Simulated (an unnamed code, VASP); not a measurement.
# One calculation of Hf2Sc3N, two programs

```
Hf Sc N
1.0
     5.10992    0.00000    0.00000
    -2.55496    4.42532    0.00000
     0.00000    0.00000    8.95275
Hf Sc N
2 3 1
Cartesian
  0.0000 0.0000 7.0608
  0.0000 0.0000 1.8920
  0.0000 2.9502 4.4764
  2.5550 1.4751 4.4764
  0.0000 0.0000 4.4764
  0.0000 0.0000 0.0000
```

Alike in both runs: functional PBE; k mesh 12 × 12 × 4; occupations gaussian, width 0.1 eV; no spin polarisation.

The unnamed code relaxed the structure, and its values are those at the end. VASP's run is a single point on that final structure, the one shown.

```csv
,VASP,unnamed code
version,VASP 6.6.1,unnamed code
potentials or method,"VASP PAW PBE potentials, release 64 (Hf_pv, Sc_sv, N)","scalar-relativistic, plane waves, PAW"
plane-wave cutoff (eV),520,420
valence electrons in the cell,58,90
```

VASP gave:

```
gap on the k mesh at the Fermi level (eV) : none
pressure (GPa)                            : 0.0
rms of the force components (eV/Å)        : 0.012
```

What did the unnamed code give for the same quantities?

gap on the k mesh at the Fermi level (eV): none; pressure (GPa): 0.0; rms of the force components (eV/Å): 0.001.

A gap of «none» marks a metal or a gap that the smearing closes. VASP's potentials hold 58 valence electrons a cell and the unnamed code's 90, so a difference there can come from the potentials and not from the codes.

Neither program's run includes spin-orbit coupling.

Time and hardware:

|  | unnamed code | VASP |
| --- | --- | --- |
| wall time | 227 s | not given |
| run on | 1 thread | 1 core |
| processor | Arm Neoverse N1 | Intel Xeon Platinum 8488C (Sapphire Rapids) |
| launch command | `dft run input.yaml --threads 1 --pin off --max-ram 2560MiB --backend cpu --events-out ev --progress --plain --runs-dir out` | `mpirun -np 1 vasp_std > vasp.out` |

Each time is that of a single run on a shared host, so it is rough. The unnamed code's time covers its whole relaxation, of 3 steps. The unnamed code was a development build.
